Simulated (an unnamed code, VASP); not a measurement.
**Ca in VASP and in the unnamed code**

```
Ca
1.0
    -2.21192    2.21192    2.21192
     2.21192   -2.21192    2.21192
     2.21192    2.21192   -2.21192
Ca
1
Direct
  0.00000 0.00000 0.00000
```

Alike in both runs: functional r2SCAN; k mesh 14 × 14 × 14; occupations gaussian, width 0.1 eV; no spin polarisation.

The unnamed code relaxed the structure, and its values are those at the end. VASP's run is a single point on that final structure, the one shown.

|  | VASP | unnamed code |
| --- | --- | --- |
| version | VASP 6.6.1 | unnamed code |
| potentials or method | VASP PAW PBE potentials, release 64 (Ca_sv) | scalar-relativistic, plane waves, PAW |
| plane-wave cutoff (eV) | 520 | 500 |
| valence electrons in the cell | 10 | 10 |

VASP gave:

```
gap on the k mesh at the Fermi level (eV) : none
pressure (GPa)                            : 0.1
```

Q: Which values does the unnamed code return?

A: gap on the k mesh at the Fermi level (eV): none; pressure (GPa): 0.0.

VASP's potentials were made for PBE, not for r2SCAN. A gap of «none» marks a metal or a gap that the smearing closes. With one functional, cell and mesh, what is left measures potentials, basis and numerics.

How long it took:

|  | VASP | unnamed code |
| --- | --- | --- |
| wall time | not given | 27 s |
| run on | 1 core | 1 thread |
| processor | virtual AMD Turin | not recorded |
| launch command | `mpirun -np 1 vasp_std > vasp.out` | `dft run input.yaml --threads 1 --pin off --max-ram 2560MiB --backend cpu --events-out ev --progress --plain --runs-dir out` |

Each time is that of a single run on a host shared with other jobs, which can slow it. The unnamed code's time covers its whole relaxation, of 4 steps. The unnamed code was a development build. These times show the scale of the cost.
